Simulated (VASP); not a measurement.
Write the native input for VASP 6.6.1 that does the following.

```yaml
Task: single point
Functional: PBE
Potentials_or_basis: VASP PAW PBE potentials, release 64 (Te, Mo_sv)
Cutoff: 520 eV
k_mesh: 12 × 12 × 2
Occupations: gaussian, width 0.02 eV
Spin: no spin polarisation
Dipole_correction: no
Further_INCAR_settings: ALGO = Normal; EDIFF = 1e-07; NBANDS = 35
```

The structure of Te2Mo lies in POSCAR:

```
Te2Mo
1.0
    3.5570665033      0.0000000000      0.0000000000
   -1.7785332516      3.0805099548      0.0000000000
    0.0000000000      0.0000000000     15.2047167558
Te Mo
4 2
Direct
    0.3333333333      0.6666666667      0.6310943400
    0.6666666667      0.3333333333      0.1310943400
    0.3333333333      0.6666666667      0.8689056600
    0.6666666667      0.3333333333      0.3689056600
    0.3333333333      0.6666666667      0.2500000000
    0.6666666667      0.3333333333      0.7500000000
```

The input as run:

INCAR

```
SYSTEM = Te2Mo
  ALGO = Normal
  EDIFF = 1E-7
  ENCUT = 520
  GGA = PE
  ISIF = 2
  ISMEAR = 0
  LASPH = .True.
  LCHARG = .True.
  LELF = .True.
  LREAL = .False.
  LVHAR = .True.
  LWAVE = .False.
  NBANDS = 35
  NELM = 80
  PREC = Accurate
  SIGMA = 0.02
```

KPOINTS

```
k-points
0
Gamma
  12 12 2
  0 0 0
```

Potentials or basis: VASP PAW PBE potentials, release 64 (Te, Mo_sv).

Command:

```sh
$ cat potpaw_PBE.64/Te/POTCAR potpaw_PBE.64/Mo_sv/POTCAR > POTCAR
$ mpirun -np 1 vasp_std > vasp.out
```

Results of the run:

```yaml
Pressure: 0.0 GPa
Largest_force: 0.011 eV/Å
Band_gap_on_the_k_mesh: 1.01 eV (least direct gap 1.03 eV)
```

Caveat: spin-orbit coupling is left out, which moves the levels of the heavy elements; this functional lacks dispersion, which binds layers or chains, so the pressure and a relaxed spacing across them are unreliable.

Wall time 2.6 min on 1 thread of Intel(R) Xeon(R) 6975P-C (Granite Rapids), with other jobs on the host, peak memory 0.42 GiB.
